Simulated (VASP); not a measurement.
Set up this calculation in VASP 6.6.1, as the native input.

| Quantity | Value |
| --- | --- |
| Task | single point |
| Functional | PBE |
| Potentials or basis | VASP PAW PBE potentials, release 64 (P) |
| Cutoff | 500 eV |
| k mesh | 8 × 2 × 6 |
| Occupations | fermi-dirac, width 0.02 eV |
| Spin | no spin polarisation |
| Dipole correction | no |
| Further INCAR settings | ALGO = Normal; EDIFF = 1e-06; NBANDS = 18 |

The structure of P lies in POSCAR:

```
P
1.0
    3.2440192262      0.0000000000      0.0000000000
    0.0000000000     34.3992580862      0.0000000000
    0.0000000000      0.0000000000      4.5254124185
P
4
Direct
    0.0000000000      0.9694581394      0.5870406430
    0.0000000000      0.0305418606      0.4129593570
    0.5000000000      0.0305418606      0.0870406430
    0.5000000000      0.9694581394      0.9129593570
```

This cell differs from its parent crystal: strain -1.4%.

The input as run:

INCAR

```
SYSTEM = P
PREC     = Accurate       ! precision mode
ENCUT    = 500            ! plane-wave cutoff, eV
EDIFF    = 1E-6           ! SCF threshold, eV
ISMEAR   = -1             ! smearing method
SIGMA    = 0.02           ! smearing width, eV
LREAL    = .FALSE.        ! projectors in reciprocal space
LASPH    = .TRUE.         ! aspherical terms in the spheres
NELM     = 120            ! most SCF steps
ALGO     = Normal         ! electronic algorithm
ISIF     = 2              ! what is computed and relaxed
LWAVE    = .FALSE.        ! write WAVECAR
LCHARG   = .FALSE.        ! write CHGCAR
GGA      = PE             ! functional
NBANDS   = 18             ! bands
GGA_COMPAT= .FALSE.
```

KPOINTS

```
regular mesh
0
G
  8 2 6
  0 0 0
```

Potentials or basis: VASP PAW PBE potentials, release 64 (P).

Launch:

```sh
$ cat potpaw_PBE.64/P/POTCAR > POTCAR
$ mpirun -np 1 vasp_std > vasp.out
```

Results of the run:

```
Largest force          : 0.217 eV/Å
Band gap on the k mesh : 0.75 eV
```

Caveat: the cell differs from its parent crystal (strain -1.4%); there is no dipole correction, which matters where the two faces differ.

It took 4.3 min on 1 thread of Intel(R) Xeon(R) 6975P-C (Granite Rapids), with other jobs on the host, peak memory 0.62 GiB.
